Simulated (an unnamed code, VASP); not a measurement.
## TiAl: VASP beside the unnamed code

```
Ti Al
1.0
     3.17906    0.00000    0.00000
     0.00000    3.17906    0.00000
     0.00000    0.00000    3.17906
Ti Al
1 1
Cartesian
  0.0000 0.0000 0.0000
  1.5895 1.5895 1.5895
```

Alike in both runs: task relaxation of cell and atoms; functional LDA; k mesh 10 × 10 × 10; occupations gaussian, width 0.1 eV; no spin polarisation.

|  | VASP | unnamed code |
| --- | --- | --- |
| version | VASP 6.6.1 | unnamed code |
| potentials or method | VASP PAW LDA potentials, release 64 (Ti_sv, Al), cutoff 600 eV | scalar-relativistic, plane waves, PAW |
| valence electrons in the cell | 15 | 15 |

|  | VASP | unnamed code | unnamed code less VASP |
| --- | --- | --- | --- |
| gap on the k mesh at the Fermi level, each at its own relaxed structure (eV) | none | none | - |
| relaxed volume (Å³/atom) | 15.27 | 15.25 | -0.027 |
| relaxed cell length with the largest relative difference (Å) | 3.126 | 3.124 | -0.0018 |

LDA's correlation is that of Perdew and Zunger in VASP and of Perdew and Wang (1992) in the unnamed code. A gap of «none» marks a metal or a gap that the smearing closes.

How long it took:

|  | VASP | unnamed code |
| --- | --- | --- |
| wall time | not given | 1.1 s |
| run on | 1 core | 4 threads |
| processor | Intel Xeon 6975P-C (Granite Rapids) | AMD EPYC 9R45 (Zen 5) |
| launch command | `mpirun -np 1 vasp_std > vasp.out` | `dft run input.yaml --threads 4 --pin off --max-ram 10240MiB --backend cpu --events-out ev --progress --plain --runs-dir out` |

Each time is that of a single run on a shared host, so it is rough. The unnamed code's time covers its whole relaxation, of 5 steps. The unnamed code was a development build.
